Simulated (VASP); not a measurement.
**GaP: vibrations by perturbation theory with LDA**

GaP:

```
Ga P
1.0
     0.00000    2.69570    2.69570
     2.69570    0.00000    2.69570
     2.69570    2.69570    0.00000
Ga P
1 1
Direct
  0.00000 0.00000 0.00000
  0.75000 0.75000 0.75000
```

```
Program                : VASP 6.6.1
Task                   : vibrations by perturbation theory
Functional             : LDA
Potentials or basis    : VASP PAW LDA potentials, release 64 (Ga_d, P)
Cutoff                 : 500 eV
k mesh                 : 8 × 8 × 8
Occupations            : gaussian, width 0.01 eV
Spin                   : no spin polarisation
Dipole correction      : no
Further INCAR settings : ALGO = Normal; EDIFF = 1e-08; IBRION = 8; NSW = 1
```

```yaml
Highest_phonon_frequency_at_Γ_LO-TO_splitting_left_out: 365 cm⁻¹
```

Phonon frequencies in cm⁻¹ (negative: imaginary):
```csv
q point,frequencies
"(0.000, 0.000, 0.000)",0 0 0 365 365 365
```

Wall time 2.4 min on 1 thread of Intel Xeon 8481C (shared host), peak memory 0.24 GiB.
